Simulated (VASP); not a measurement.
Input of a VASP 6.6.1 run:

Contents of INCAR:

```
SYSTEM = Ga15Sb16
  PREC = Accurate
  ENCUT = 400
  EDIFF = 1E-6
  ISMEAR = -1
  SIGMA = 0.01
  LREAL = Auto
  LASPH = .True.
  NELM = 200
  ALGO = Normal
  ISIF = 2
  LWAVE = .False.
  LCHARG = .True.
  ISPIN = 2
  MAGMOM = 0.05 0.01 0.01 0 0 0 0 0.01 0 0.01 0.02 0 0.01 0.03 0.02 0.02 0.03 0.01 0 0.02 0.01 0.04 0.01 0 0.02 0.04 0 0 0.01 0.01 0.1
  LORBIT = 11
  NUPDOWN = 1.0
  GGA = PE
  LELF = .True.
  LVHAR = .True.
  NELECT = 277.0
  NBANDS = 162
  GGA_COMPAT = .False.
```

Contents of KPOINTS:

```
Automatic mesh
0
Gamma
  1 1 1
  0.25 0.25 0.25
```

The input POSCAR:

```
Ga15Sb16
1.0
   -6.1326088200      6.1326088200     -6.1326088200
    6.1326088200      6.1326088200      6.1326088200
    6.1326088200     -6.1326088200     -6.1326088200
Ga Sb
15 16
Direct
    0.2081651606      0.3070503199      0.2076948061
   -0.0148511021      0.2393700696      0.7393670676
    0.0003642822      0.5018582777      0.4993089548
    0.0164065576      0.7602637208      0.2531782224
    0.2383325829     -0.0081215028      0.7635659859
    0.2429591620      0.2398975776      0.5101663243
    0.2534832313      0.7602709771      0.0160595601
    0.4865001319     -0.0053612583      0.4861295719
    0.5106450765      0.2399813103      0.2426658937
    0.4996818793      0.5018639033     -0.0000550337
    0.4941158142      0.7468533595      0.7376802651
    0.7639149402     -0.0081720523      0.2379539512
    0.7397222998      0.2393571061     -0.0152240266
    0.7543582406      0.5143647007      0.7539889851
    0.7380689251      0.7468798572      0.4937847968
    0.0170346753      0.0075038212      0.2319190807
   -0.0625583681      0.1544343570     -0.0629228949
    0.0040284650      0.5057253921      0.7543818847
   -0.0068412973      0.7505089816      0.4963101495
    0.2324005235      0.0076319885      0.0167537997
    0.2463804629      0.2447189351      0.7605493252
    0.2426336073      0.4835778846      0.4929572534
    0.2517269641      0.7202770680      0.2513807003
    0.4793146907     -0.0062829705      0.7376998326
    0.4997459629      0.2576836460      0.4993795609
    0.4934170903      0.4836278633      0.2422576661
    0.4966221700      0.7505123244     -0.0072204181
    0.7380693328     -0.0062771002      0.4789575833
    0.7609667659      0.2447118419      0.2460265352
    0.7547640223      0.5057253106      0.0036630414
    0.7638202823      0.7841002322      0.7634679037
```

Potentials or basis: VASP PAW PBE potentials, release 64 (Ga_d, Sb).

Launch:

```sh
$ cat potpaw_PBE.64/Ga_d/POTCAR potpaw_PBE.64/Sb/POTCAR > POTCAR
$ mpirun -np 1 vasp_std > vasp.out
```

(1) What does it give for the largest force?

## Answers

(1) 0.027 eV/Å.

Caveat: the k points lie up to 0.72 Å⁻¹ apart; the cell carries a net charge on a neutralising background, which shifts energy and pressure; the total moment is fixed, so each spin has its own Fermi level and the state may be an excited one.

The PBE single point behind this (31 atoms in its input) took 15 min on one MPI rank of Intel Xeon 8259CL. The host was shared with other jobs.
